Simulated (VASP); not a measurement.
# Si in VASP: single point with PBE

Aim: the single point of Si with PBE.

All numbers are computed with VASP 6.6.1; they aren't measurements. Logs are shortened: lines on timing, memory, paths and dates and some standing lists are left out, and cuts for length are marked.

## Step 1: The cell of the first run

The cell holds a slab with vacuum, 8 atoms: a = 3.868 Å, b = 3.868 Å, c = 25.264 Å, α = 90.00°, β = 90.00°, γ = 120.00°.

## Step 2: Single point, PBE

INCAR

```
SYSTEM = Si
  PREC = Accurate
  ENCUT = 400
  EDIFF = 1E-6
  ISMEAR = 0
  SIGMA = 0.05
  LREAL = .FALSE.
  LASPH = .TRUE.
  NELM = 120
  ALGO = Normal
  ISIF = 2
  LWAVE = .FALSE.
  LCHARG = .FALSE.
  LDIPOL = .TRUE.
  IDIPOL = 3
  DIPOL = 0.5 0.5 0.500
  GGA = PE
  ISYM = 0
  NBANDS = 26
  GGA_COMPAT = .FALSE.
  NELMDL = -8
```

KPOINTS

```
Automatic mesh
0
Gamma
  9 9 1
  0.5 0.5 0
```

POSCAR

```
Si
1.0
    3.8679403904      0.0000000000      0.0000000000
   -1.9339701952      3.3497346384      0.0000000000
    0.0000000000      0.0000000000     25.2640203379
Si
8
Direct
    0.3333333333      0.6666666667      0.2968648655
    0.0000000000      0.0000000000      0.3281164247
    0.0000000000      0.0000000000      0.4218711021
    0.6666666667      0.3333333333      0.4531226613
    0.6666666667      0.3333333333      0.5468773387
    0.3333333333      0.6666666667      0.5781288979
    0.3333333333      0.6666666667      0.6718835753
    0.0000000000      0.0000000000      0.7031351345
```

Potentials or basis: VASP PAW PBE potentials, release 64 (Si).

On the command line:

```sh
$ cat potpaw_PBE.64/Si/POTCAR > POTCAR
$ mpirun -np 1 vasp_std > vasp.out
```

OUTCAR:

```text
SYSTEM = Si
   PREC = Accurate
   ENCUT = 400
   EDIFF = 1E-6
   ISMEAR = 0
   LREAL = .FALSE.
   LASPH = .TRUE.
   NELM = 120
   ISIF = 2
   GGA = PE
   ISYM = 0
   NELMDL = -8

 ion  position               nearest neighbor table
   1  0.333  0.667  0.297-   2 2.37   2 2.37   2 2.37
   2  0.000  0.000  0.328-   3 2.37   1 2.37   1 2.37   1 2.37
   3  0.000  0.000  0.422-   2 2.37   4 2.37   4 2.37   4 2.37
   4  0.667  0.333  0.453-   5 2.37   3 2.37   3 2.37   3 2.37
   5  0.667  0.333  0.547-   4 2.37   6 2.37   6 2.37   6 2.37
   6  0.333  0.667  0.578-   7 2.37   5 2.37   5 2.37   5 2.37
   7  0.333  0.667  0.672-   6 2.37   8 2.37   8 2.37   8 2.37
   8  0.000  0.000  0.703-   7 2.37   7 2.37   7 2.37

IMPORTANT INFORMATION: All symmetrisations will be switched off!
NOSYMM: (Re-)initialisation of all symmetry stuff for point group C_1.

----------------------------------------------------------------------------------------

                                     Primitive cell

  volume of cell :     327.3351

  direct lattice vectors                    reciprocal lattice vectors
     3.867940390  0.000000000  0.000000000     0.258535525  0.149265555  0.000000000
    -1.933970195  3.349734638  0.000000000     0.000000000  0.298531110  0.000000000
     0.000000000  0.000000000 25.264020338     0.000000000  0.000000000  0.039581982

  length of vectors
     3.867940390  3.867940390 25.264020338     0.298531110  0.298531110  0.039581982

  position of ions in fractional coordinates (direct lattice)
     0.333333333  0.666666667  0.296864865
     0.000000000  0.000000000  0.328116425
     0.000000000  0.000000000  0.421871102
     0.666666667  0.333333333  0.453122661
     0.666666667  0.333333333  0.546877339
     0.333333333  0.666666667  0.578128898
     0.333333333  0.666666667  0.671883575
     0.000000000  0.000000000  0.703135135

  ion indices of the primitive-cell ions
   primitive index   ion index
                 1           1
                 2           2
                 3           3
                 4           4
                 5           5
                 6           6
                 7           7
                 8           8

----------------------------------------------------------------------------------------

 KPOINTS: Automatic mesh

Automatic generation of k-mesh.
 Grid dimensions read from file:
 generate k-points for:    9    9    1

 Generating k-lattice:

  Cartesian coordinates                     Fractional coordinates (reciprocal lattice)
     0.028726169  0.016585062  0.000000000     0.111111111 -0.000000000  0.000000000
     0.000000000  0.033170123  0.000000000     0.000000000  0.111111111  0.000000000
     0.000000000  0.000000000  0.039581982     0.000000000  0.000000000  1.000000000

  Length of vectors
     0.033170123  0.033170123  0.039581982

  Shift w.r.t. Gamma in fractional coordinates (k-lattice)
     0.500000000  0.500000000  0.000000000

 Subroutine IBZKPT returns following result:
 ===========================================

 Found    123 irreducible k-points:

 Following reciprocal coordinates:
            Coordinates               Weight
  0.055556  0.055556  0.000000      2.000000
 -0.055556  0.111111  0.000000      2.000000
 -0.111111  0.055556  0.000000      2.000000
  0.166667  0.055556  0.000000      2.000000
 -0.055556  0.222222  0.000000      2.000000
 -0.222222  0.166667  0.000000      2.000000
[... 16 lines left out ...]
 -0.055556 -0.444444  0.000000      2.000000
  0.444444  0.500000  0.000000      2.000000
 [... further k-points ...]
   k-points           NKPTS =    123   k-points in BZ     NKDIM =    123   number of bands    NBANDS=     26
   number of dos      NEDOS =    301   number of ions     NIONS =      8
   total plane-waves  NPLWV = 131712
   dimension x,y,z NGX =    28 NGY =   28 NGZ =  168
   dimension x,y,z NGXF=    56 NGYF=   56 NGZF=  336
   ions per type =               8
   NGX,Y,Z   is equivalent  to a cutoff of  12.03, 12.03, 11.05 a.u.
   NGXF,Y,Z  is equivalent  to a cutoff of  24.07, 24.07, 22.11 a.u.
 SYSTEM =  Si
   PREC   = accura    normal or accurate (medium, high low for compatibility)
   ISTART =      0    job   : 0-new  1-cont  2-samecut
   ICHARG =      2    charge: 1-file 2-atom 10-const
   ISPIN  =      1    spin polarized calculation?
   LNONCOLLINEAR =      F non collinear calculations
   LSORBIT =      F    spin-orbit coupling
   LASPH  =      T    aspherical Exc in radial PAW
   ENCUT  =  400.0 eV  29.40 Ry    5.42 a.u.   6.31  6.31 41.20*2*pi/ulx,y,z
   NELM   =    120;   NELMIN=  2; NELMDL= -8     # of ELM steps
   EDIFF  = 0.1E-05   stopping-criterion for ELM
   LREAL  =      F    real-space projection
   EDIFFG = 0.1E-04   stopping-criterion for IOM
   NSW    =      0    number of steps for IOM
   IBRION =     -1    ionic relax: 0-MD 1-quasi-New 2-CG
   NFREE  =      0    steps in history (QN), initial steepest desc. (CG)
   ISIF   =      2    stress and relaxation
   ISYM   =      0    0-nonsym 1-usesym 2-fastsym
   POTIM  = 0.5000    time-step for ionic-motion
   TEBEG  =    0.0;   TEEND  =   0.0 temperature during run
   PSTRESS=    0.0 pullay stress
   NELECT =      32.0000    total number of electrons
   NUPDOWN=      -1.0000    fix difference up-down
   EMIN   =  10.00;   EMAX   =-10.00  energy-range for DOS
   EFERMI =   0.00;   METHOD = LEGACY
   ISMEAR =     0;   SIGMA  =   0.05  broadening in eV -4-tet -1-fermi 0-gaus
   EFERMI_NEDOS =   21; number of points for ismear=-14 and -15
   IALGO  =     38    algorithm
   IMIX   =      4    mixing-type and parameters
     AMIX     =   0.40;   BMIX     =  1.00
     AMIX_MAG =   1.60;   BMIX_MAG =  1.00
  volume/ion in A,a.u.               =      40.92       276.12
  Fermi-wavevector in a.u.,A,eV,Ry     =   0.754155  1.425146  7.738310  0.568750
  Thomas-Fermi vector in A             =   1.851758
   LORBIT       =      0    0 simple, 1 ext, 2 COOP (PROOUT), +10 PAW based schemes
   GGA     = PE    functional components
   LHFCALC =     F    Hartree Fock is set to
   AEXX    =    0.0000 exact exchange contribution
   IVDW    =     0    specifies the selected vdW correction
   LEPSILON=     F    determine dielectric tensor
   LRPA    =     F    only Hartree local field effects (RPA)
 non-spin polarized calculation
 Gauss-broadening in eV      SIGMA  =   0.05
  energy-cutoff  :      400.00
  volume of cell :      327.34
 maximum number of plane-waves:      5967
 NGX is ok and might be reduce to    28

 dipolmoment           0.000000      0.000000      0.000001 electrons x Angstroem

 number of electron      32.0000000 magnetization

 dipolmoment           0.000000      0.000000     -0.000000 electrons x Angstroem

 Free energy of the ion-electron system (eV)
  ---------------------------------------------------
  ext. energy  EPLUGINS =         0.00000000
  ---------------------------------------------------
  free energy    TOTEN  =       -40.79111153 eV

  energy without entropy =      -40.78015761  energy(sigma->0) =      -40.78563457

 E-fermi :   0.3619     XC(G=0):  -5.2700

 val. band max:        0.3366054479   @ k =  -0.1111  -0.0556   0.0000
 cond. band min:       0.3681881619   @ k =   0.5000   0.3889   0.0000
 fundamental gap:      0.0315827140
 Fermi energy:         0.3619375987

 k-point     1 :       0.0556    0.0556    0.0000
  band No.  band energies     occupation
      1     -11.2142      2.00000
      2     -10.6355      2.00000
      3      -9.8702      2.00000
      4      -9.2692      2.00000
      5      -5.8115      2.00000
      6      -4.2240      2.00000
[... 18 lines left out ...]
     25       3.8673      0.00000
     26       4.0095      0.00000

 k-point     2 :      -0.0556    0.1111    0.0000
  band No.  band energies     occupation
      1     -11.2142      2.00000
      2     -10.6355      2.00000
      3      -9.8702      2.00000
      4      -9.2692      2.00000
      5      -5.8115      2.00000
      6      -4.2240      2.00000
[... 18 lines left out ...]
     25       3.8673      0.00000
     26       4.0095      0.00000

 k-point     3 :      -0.1111    0.0556    0.0000
  band No.  band energies     occupation
      1     -11.2142      2.00000
      2     -10.6355      2.00000
      3      -9.8702      2.00000
      4      -9.2692      2.00000
      5      -5.8115      2.00000
      6      -4.2240      2.00000
[... 18 lines left out ...]
     25       3.8673      0.00000
     26       4.0095      0.00000

 k-point     4 :       0.1667    0.0556    0.0000
  band No.  band energies     occupation
      1     -10.8675      2.00000
      2     -10.2921      2.00000
      3      -9.5270      2.00000
      4      -8.9200      2.00000
      5      -5.7391      2.00000
      6      -4.2969      2.00000
[... 18 lines left out ...]
     25       4.6190      0.00000
     26       4.7607      0.00000

 k-point     5 :      -0.0556    0.2222    0.0000
  band No.  band energies     occupation
      1     -10.8675      2.00000
      2     -10.2921      2.00000
      3      -9.5270      2.00000
      4      -8.9200      2.00000
      5      -5.7391      2.00000
      6      -4.2969      2.00000
[... 18 lines left out ...]
     25       4.6190      0.00000
     26       4.7607      0.00000

 k-point     6 :      -0.2222    0.1667    0.0000
  band No.  band energies     occupation
      1     -10.8675      2.00000
      2     -10.2921      2.00000
      3      -9.5270      2.00000
      4      -8.9200      2.00000
      5      -5.7391      2.00000
      6      -4.2969      2.00000
[... 427 lines left out ...]
 k-point    21 :       0.4444   -0.0556    0.0000
  band No.  band energies     occupation
      1      -9.4927      2.00000
      2      -8.9899      2.00000
      3      -8.3120      2.00000
      4      -7.6516      2.00000
      5      -6.6656      2.00000
      6      -6.1977      2.00000
[... 18 lines left out ...]
     25       4.4705      0.00000
     26       5.3097      0.00000

 k-point    22 :       0.5000    0.0556    0.0000
  band No.  band energies     occupation
      1      -9.1644      2.00000
      2      -8.7654      2.00000
      3      -8.1998      2.00000
      4      -7.4942      2.00000
      5      -6.7231      2.00000
      6      -6.3485      2.00000
[... 18 lines left out ...]
     25       4.2551      0.00000
     26       5.2272      0.00000

 k-point    23 :      -0.0556   -0.4444    0.0000
  band No.  band energies     occupation
      1      -9.1644      2.00000
      2      -8.7654      2.00000
      3      -8.1998      2.00000
      4      -7.4942      2.00000
      5      -6.7231      2.00000
      6      -6.3485      2.00000
[... 18 lines left out ...]
     25       4.2551      0.00000
     26       5.2272      0.00000

 k-point    24 :       0.4444    0.5000    0.0000
  band No.  band energies     occupation
      1      -9.1644      2.00000
      2      -8.7654      2.00000
      3      -8.1998      2.00000
      4      -7.4942      2.00000
      5      -6.7231      2.00000
      6      -6.3485      2.00000
[... 18 lines left out ...]
     25       4.2551      0.00000
     26       5.2272      0.00000

 [... further k-points ...]

------------------------ aborting loop because EDIFF is reached ----------------------------------------

 vacuum level on the upper side and lower side of the slab       (xc-potential included)        -0.120        -0.119

  FORCE on cell =-STRESS in cart. coord.  units (eV):
  Direction    XX          YY          ZZ          XY          YZ          ZX
  --------------------------------------------------------------------------------------
  -------------------------------------------------------------------------------------
  Total       -0.8083008     -0.8083022     -0.3326273     -0.0000010     -0.0000001      0.0000002
  in kB       -3.9563160     -3.9563227     -1.6280804     -0.0000051     -0.0000003      0.0000008
  external PRESSURE =      -3.1802397 kB  Pullay stress =       0.0000000 kB

 VOLUME and BASIS-vectors are now :
 -----------------------------------------------------------------------------
  energy-cutoff  :      400.00
  volume of cell :      327.34
      direct lattice vectors                 reciprocal lattice vectors
     3.867940390  0.000000000  0.000000000     0.258535525  0.149265555  0.000000000
    -1.933970195  3.349734638  0.000000000     0.000000000  0.298531110  0.000000000
     0.000000000  0.000000000 25.264020338     0.000000000  0.000000000  0.039581982

 POSITION                                       TOTAL-FORCE (eV/Angst)
 -----------------------------------------------------------------------------------
     -0.00000      2.23316      7.50000         0.000000      0.000000      0.610502
      0.00000      0.00000      8.28954         0.000000     -0.000000     -0.751744
      0.00000      0.00000     10.65816        -0.000000      0.000000      0.248090
      1.93397      1.11658     11.44770        -0.000000      0.000000     -0.172319
      1.93397      1.11658     13.81632        -0.000000      0.000000      0.172307
     -0.00000      2.23316     14.60586         0.000000     -0.000000     -0.248137
     -0.00000      2.23316     16.97448         0.000000     -0.000000      0.751764
      0.00000      0.00000     17.76402        -0.000000     -0.000000     -0.610462
 -----------------------------------------------------------------------------------
    total drift:                                0.000000     -0.000000      0.000044

  FREE ENERGIE OF THE ION-ELECTRON SYSTEM (eV)
  ---------------------------------------------------
  free  energy   TOTEN  =       -40.7911115314 eV

  energy  without entropy=      -40.7801576056  energy(sigma->0) =      -40.78563457

 vacuum level on the upper side and lower side of the slab         5.104         5.105
```

It took 17 min on 1 thread of Intel Xeon 8481C, shared host; peak memory 0.66 GiB.

Results:

- Free energy: -40.7911 eV
- Largest force: 0.752 eV/Å
- Band gap on the k mesh: zero (bands 16 and 17 overlap by 0.17 eV)

Forces in eV/Å, atoms in the order of the input:
```
Si   0.000  0.000  0.611
Si   0.000  0.000 -0.752
Si   0.000  0.000  0.248
Si   0.000  0.000 -0.172
Si   0.000  0.000  0.172
Si   0.000  0.000 -0.248
Si   0.000  0.000  0.752
Si   0.000  0.000 -0.610
```

Levels at points of the mesh, in eV from the Fermi level:
| k point | band 14 | band 15 | band 16 | band 17 | band 18 | band 19 |
| --- | --- | --- | --- | --- | --- | --- |
| (0.50, 0.50, 0.00) | -1.64 | -1.30 | -0.45 | 0.12 | 0.93 | 1.40 |
| (0.50, 0.00, 0.00) | -1.64 | -1.30 | -0.45 | 0.12 | 0.93 | 1.40 |
| (0.00, 0.50, 0.00) | -1.64 | -1.30 | -0.45 | 0.12 | 0.93 | 1.40 |

The gap in the log of VASP goes by the Fermi energy; the results here count the filled bands.